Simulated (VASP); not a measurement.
Here is a VASP 6.6.1 calculation.

File POSCAR:

```
ZnSe
1.0
    0.0000000000      2.8324206817      2.8324206817
    2.8324206817      0.0000000000      2.8324206817
    2.8324206817      2.8324206817      0.0000000000
Zn Se
1 1
Direct
    0.0000000000      0.0000000000      0.0000000000
    0.2500000000      0.2500000000      0.2500000000
```

The input INCAR.step1:

```
SYSTEM = ZnSe
PREC = Accurate
ENCUT = 550
ISMEAR = 0
SIGMA = 0.01
LREAL = .FALSE.
LASPH = .TRUE.
NELM = 120
NBANDS = 16
GGA = PE
ALGO = Normal
EDIFF = 1E-5
LWAVE = .TRUE.
LCHARG = .FALSE.
GGA_COMPAT = .FALSE.
```

The input INCAR.step2:

```
SYSTEM = ZnSe
PREC = Accurate
ENCUT = 550
EDIFF = 1E-6
ISMEAR = 0
SIGMA = 0.01
LREAL = .FALSE.
LASPH = .TRUE.
NELM = 120
ALGO = Normal
ISIF = 2
LWAVE = .FALSE.
LCHARG = .TRUE.
METAGGA = R2SCAN
LMIXTAU = .TRUE.
LELF = .TRUE.
LVHAR = .TRUE.
NBANDS = 16
ISTART = 1
GGA_COMPAT = .FALSE.
```

Contents of KPOINTS:

```
Automatic mesh
0
G
  4 4 4
  0 0 0
```

Potentials or basis: VASP PAW PBE potentials, release 64 (Zn, Se).

The run is started by

```bash
$ cat potpaw_PBE.64/Zn/POTCAR potpaw_PBE.64/Se/POTCAR > POTCAR
$ cp INCAR.step1 INCAR
$ mpirun -np 1 vasp_std > vasp.out
$ cp INCAR.step2 INCAR
$ mpirun -np 1 vasp_std > vasp.out
```

Q: Predict the pressure.

A: 0.4 GPa.

Q: Estimate the band gap on the k mesh.

A: 1.86 eV.

Caveat: the k points lie up to 0.48 Å⁻¹ apart; the PAW data sets were made with another functional, which shifts forces and pressure a little.

Cost: the r2SCAN single point behind this (2 atoms in its input) took 44 s on one MPI rank of Intel Xeon (Emerald Rapids). The host was shared, so the time is rough.
